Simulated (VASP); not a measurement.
GaN: single point with PBE

The system is GaN, a slab with vacuum.

```
Ga N
1.0
     2.97100    0.00000    0.00000
    -1.48550    2.57296    0.00000
     0.00000    0.00000   28.00000
Ga N
1 1
Direct
  0.33333 0.66667 0.50766
  0.66667 0.33333 0.49234
```

```json
{
  "Program": "VASP 6.6.1",
  "Task": "single point",
  "Functional": "PBE",
  "Potentials or basis": "VASP PAW PBE potentials, release 64 (Ga_d, N)",
  "Cutoff": "520 eV",
  "k mesh": "12 × 12 × 1",
  "Occupations": "gaussian, width 0.02 eV",
  "Spin": "no spin polarisation"
}
```

- Largest force: 0.791 eV/Å
- Band gap on the k mesh: 1.56 eV

Forces in eV/Å, atoms in the order of the input:
```
Ga   0.000  0.000 -0.791
N    0.000  0.000  0.791
```

Levels at points of the mesh, in eV from the valence-band top:
```tsv
k point	band 5	band 6	band 7	band 8	band 9	band 10	band 11	band 12	band 13	band 14
(0.00, 0.00, 0.00)	-13.23	-12.84	-4.14	0.00	0.00	1.56	3.55	4.00	4.89	5.74
(0.50, 0.00, 0.00)	-13.10	-11.36	-6.83	-2.11	-1.18	3.25	5.85	8.41	8.94	9.38
```

It took 3 min on 1 thread of Intel(R) Xeon(R) Processor (Emerald Rapids), on a shared host, peak memory 0.36 GiB.
